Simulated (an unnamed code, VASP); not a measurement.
One calculation of Pb, two programs

Contents of INCAR:

```
SYSTEM = Pb
PREC = Accurate ; ENCUT = 500
EDIFF = 1E-6 ; ISMEAR = 0
SIGMA = 0.1 ; LREAL = .FALSE.
LASPH = .TRUE. ; NELM = 120
ALGO = Normal ; ISIF = 2
LWAVE = .FALSE. ; LCHARG = .FALSE.
GGA = PE ; NBANDS = 13
GGA_COMPAT = .FALSE.
```

File KPOINTS:

```
regular mesh
0
G
  6 6 6
  0 0 0
```

File POSCAR:

```
Pb
1.0
    0.0000000000      3.3491018438      3.3491018438
    3.3491018438      0.0000000000      3.3491018438
    3.3491018438      3.3491018438      0.0000000000
Pb
1
Direct
    0.0000000000      0.0000000000      0.0000000000
```

Input for the unnamed code:

```yaml
crystal:
  lattice:
    - [0.0, 3.3491018438, 3.3491018438]
    - [3.3491018438, 0.0, 3.3491018438]
    - [3.3491018438, 3.3491018438, 0.0]
  atoms:
    - { symbol: Pb, position: [0.0, 0.0, 0.0] }
basis:
  ecutwfc: 420
kpoints:
  mp_grid: { grid: [6, 6, 6] }
hamiltonian:
  xc: pbe
scf:
  occupations: { method: gaussian, width: 0.1 }
output:
  forces: true
  stress: true
  eigenvalues: true
```

Alike in both runs: task single point; functional PBE; k mesh 6 × 6 × 6; occupations gaussian, width 0.1 eV; no spin polarisation.

```csv
,VASP,unnamed code
version,VASP 6.6.1,unnamed code
potentials or method,"VASP PAW PBE potentials, release 64 (Pb_d), cutoff 500 eV","scalar-relativistic, plane waves, PAW"
valence electrons in the cell,14,14
```

|  | VASP | unnamed code | unnamed code less VASP |
| --- | --- | --- | --- |
| gap on the k mesh at the Fermi level (eV) | none | none | - |
| pressure (GPa) | -4.7 | -4.7 | -0.01 |

A gap of «none» marks a metal or a gap that the smearing closes.

Neither program's run includes spin-orbit coupling.

Run times:

|  | unnamed code | VASP |
| --- | --- | --- |
| wall time | 0.76 s | not given |
| run on | 2 threads | 1 core |
| processor | Arm Neoverse V1 | Intel Xeon Platinum 8488C (Sapphire Rapids) |
| launch command | `dft run input.yaml --threads 2 --pin off --max-ram 5120MiB --backend cpu --events-out ev --progress --plain --runs-dir out` | `mpirun -np 1 vasp_std > vasp.out` |

Each time is that of a single run on a shared host, so it is rough. A time includes anything else that the run computed. The unnamed code was a development build. These times show the scale of the cost.
